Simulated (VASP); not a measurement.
Write the native input for VASP 6.6.1 that does the following.

| Quantity | Value |
| --- | --- |
| Task | single point |
| Functional | PBE |
| Dispersion | D3(BJ) |
| Potentials or basis | VASP PAW PBE potentials, release 64 (Sb_d_GW, Ga_d, O, C) |
| Cutoff | 520 eV |
| k mesh | 6 × 6 × 1 |
| Occupations | gaussian, width 0.1 eV |
| Spin | no spin polarisation |
| Dipole correction | yes |
| Further INCAR settings | ALGO = Normal; EDIFF = 1e-06; NBANDS = 42; NELMDL = -8 |

The structure of Ga2Sb2CO lies in POSCAR:

```
Ga2Sb2CO
1.0
    4.3343814647      0.0000000000      0.0000000000
   -2.1671907324      3.7536844581      0.0000000000
    0.0000000000      0.0000000000     23.6197422994
Sb Ga O C
2 2 1 1
Direct
    0.0000000000      0.0000000000      0.1693498578
    0.3333333333      0.6666666667      0.3259656336
    0.3333333333      0.6666666667      0.2068080104
    0.6666666667      0.3333333333      0.3585874135
    0.6666666667      1.0000000000      0.4898335533
    0.6666666667      1.0000000000      0.5385216375
```

One way to write it, as run:

INCAR

```
  PREC = Accurate
  ENCUT = 520
  EDIFF = 1E-6
  ISMEAR = 0
  SIGMA = 0.1
  LREAL = False
  LASPH = True
  NELM = 120
  ALGO = Normal
  ISIF = 2
  LWAVE = False
  LCHARG = False
  LDIPOL = True
  IDIPOL = 3
  DIPOL = 0.5 0.5 0.348
  GGA = PE
  IVDW = 12
  NBANDS = 42
  GGA_COMPAT = False
  NELMDL = -8
```

KPOINTS

```
regular mesh
0
Gamma
  6 6 1
```

Potentials or basis: VASP PAW PBE potentials, release 64 (Sb_d_GW, Ga_d, O, C).

The run is started by

```console
$ cat potpaw_PBE.64/Sb_d_GW/POTCAR potpaw_PBE.64/Ga_d/POTCAR potpaw_PBE.64/O/POTCAR potpaw_PBE.64/C/POTCAR > POTCAR
$ mpirun -np 1 vasp_std > vasp.out
```

Results of the run:

```
Largest force              : 0.680 eV/Å
Band gap on the k mesh     : 0.03 eV (least direct gap 0.14 eV)
Dispersion energy per atom : -0.167 eV
```

Caveat: spin-orbit coupling is left out, which moves the levels of the heavy elements.

It took 9.4 min on 1 thread of AMD EPYC 7R13 Processor (Zen 3), with other jobs on the host, peak memory 0.66 GiB.
